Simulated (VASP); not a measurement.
PbSe:

```xyz
2
Lattice="0.0000 3.0887 3.0887 3.0887 0.0000 3.0887 3.0887 3.0887 0.0000" Properties=species:S:1:pos:R:3 pbc="T T T"
Pb    0.0000    0.0000    0.0000
Se    3.0887    3.0887    3.0887
```

Base run:

| Item | Value |
| --- | --- |
| Program | VASP 6.6.1 |
| Functional | PBE0 |
| Potentials or basis | VASP PAW PBE potentials, release 64 (Pb_d, Se) |
| Cutoff | 520 eV |
| k mesh | 6 × 6 × 6 |
| Occupations | gaussian, width 0.01 eV |
| Spin | no spin polarisation |

Its results: band gap on the k mesh 1.39 eV; pressure -0.3 GPa.

Question: The run is repeated on the same cell with these changes: functional from PBE0 to r2SCANh; share of exact exchange from 0.25 to 0.1. What comes out?

Answer: Band gap on the k mesh 1.03 eV; pressure -0.3 GPa.

Caveats: the PAW data sets were made with another functional, which shifts forces and pressure a little; spin-orbit coupling is left out, which moves the levels of the heavy elements.

A k mesh can miss the band edges.

Wall-clock times with 2 atoms in the input: PBE0 single point, 39 min; r2SCANh single point, 43 min. They ran on one MPI rank of Intel Xeon 6975P-C (Granite Rapids). Launch command: `mpirun -np 1 vasp_std > vasp.out`. This isn't a like-for-like benchmark. The hosts were shared, so the times are rough.
